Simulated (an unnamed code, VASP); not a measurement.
**SnO2: VASP beside the unnamed code**

File INCAR:

```
  ALGO = Normal
  EDIFF = 1E-7
  ENCUT = 520
  GGA = PS
  ISIF = 2
  ISMEAR = 0
  LASPH = True
  LCHARG = False
  LREAL = False
  LWAVE = False
  NBANDS = 35
  NELM = 80
  PREC = Accurate
  SIGMA = 0.01
```

The input KPOINTS:

```
k-points
0
Gamma
  12 12 2
```

Contents of POSCAR:

```
SnO2
1.0
    3.2305760000      0.0000000000      0.0000000000
   -1.6152880000      2.7977610000      0.0000000000
    0.0000000000      0.0000000000     10.7905620000
Sn O
2 4
Direct
    0.0000000000      0.0000000000      0.5000000000
    0.0000000000      0.0000000000      0.0000000000
    0.6666666667      0.3333333333      0.4058620000
    0.6666666667      0.3333333333      0.0941380000
    0.3333333333      0.6666666667      0.5941380000
    0.3333333333      0.6666666667      0.9058620000
```

Input for the unnamed code:

```yaml
crystal:
  lattice:
    - [3.230576, 0.0, 0.0]
    - [-1.615288, 2.797761, 0.0]
    - [0.0, 0.0, 10.790562]
  atoms:
    - { symbol: Sn, position: [0.0, 0.0, 0.5] }
    - { symbol: Sn, position: [0.0, 0.0, 0.0] }
    - { symbol: O, position: [0.6666666666666666, 0.3333333333333333, 0.405862] }
    - { symbol: O, position: [0.6666666666666666, 0.3333333333333333, 0.094138] }
    - { symbol: O, position: [0.3333333333333333, 0.6666666666666666, 0.594138] }
    - { symbol: O, position: [0.3333333333333333, 0.6666666666666666, 0.905862] }
basis:
  ecutwfc: 462.593566181796
kpoints:
  mp_grid:
    grid: [12, 12, 2]
hamiltonian:
  xc: pbesol
scf:
  occupations:
    method: fixed
output:
  stress: true
```

Alike in both runs: task single point; functional PBEsol; k mesh 12 × 12 × 2; no spin polarisation.

|  | VASP | unnamed code |
| --- | --- | --- |
| version | VASP 6.6.1 | unnamed code |
| potentials or method | VASP PAW PBE potentials, release 64 (Sn_d, O), cutoff 520 eV | plane waves, PAW |
| occupations | gaussian, width 0.01 eV | fixed |
| valence electrons in the cell | 52 | 52 |

VASP gave:

- pressure (GPa): -3.8
- traceless stress, the component that is largest in VASP (GPa): 1.99

Task: Estimate the unnamed code's values.

Result: Pressure (GPa): -4.3; traceless stress, the component that is largest in VASP (GPa): 2.32.

VASP's potentials were made for PBE, not for PBEsol.
